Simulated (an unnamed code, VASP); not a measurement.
**Two plane-wave programs on LiCd12**

```
Cd Li
1.0
     5.96000    0.00000    0.00000
    -4.47000    7.74227    0.00000
     0.00000    0.00000    5.62028
Cd Li
12 1
Cartesian
  -0.0784 -0.4189 0.1856
  -0.0870 2.1401 3.2648
  -1.0818 2.5390 0.5678
  -1.6427 4.7772 2.3349
  -2.9577 4.7001 -0.6559
  -2.7181 7.3479 3.4122
  2.8031 -0.6405 0.6766
  2.8347 2.2621 2.7396
  1.7501 2.0977 0.0186
  1.3294 4.5554 1.8913
  0.0325 4.8844 -0.8039
  0.3733 7.0840 2.8399
  3.8868 0.8811 4.5993
```

Alike in both runs: functional PBE; k mesh 3 × 2 × 3; occupations gaussian, width 0.1 eV; no spin polarisation.

The unnamed code relaxed the structure, and its values are those at the end. VASP's run is a single point on that final structure, the one shown.

|  | VASP | unnamed code |
| --- | --- | --- |
| version | VASP 6.6.1 | unnamed code |
| potentials or method | VASP PAW PBE potentials, release 64 (Cd, Li_sv), cutoff 520 eV | scalar-relativistic, plane waves, PAW |
| valence electrons in the cell | 147 | 243 |

|  | VASP | unnamed code | unnamed code less VASP |
| --- | --- | --- | --- |
| rms of the force components (eV/Å) | 0.005 | 0.003 | -0.0029 |

With one functional, cell and mesh, what is left measures potentials, basis and numerics. VASP's potentials hold 147 valence electrons a cell and the unnamed code's 243, so a difference there can come from the potentials and not from the codes.

The k mesh is coarse, so the values compare programs but aren't converged. Noted on VASP's run: the cutoff is under 1.25 times that of the potentials, so the pressure is a little rough.

Run times:

- unnamed code: 59 s of wall time on 4 threads of an Intel Xeon 6975P-C (Granite Rapids), started by `dft run input.yaml --threads 4 --pin off --max-ram 10240MiB --backend cpu --events-out ev --progress --plain --runs-dir out`.

Each run was timed once on a host shared with other jobs, which can slow it. The unnamed code's time covers its whole relaxation, of 17 steps. The unnamed code was a development build. These times show the scale of the cost.
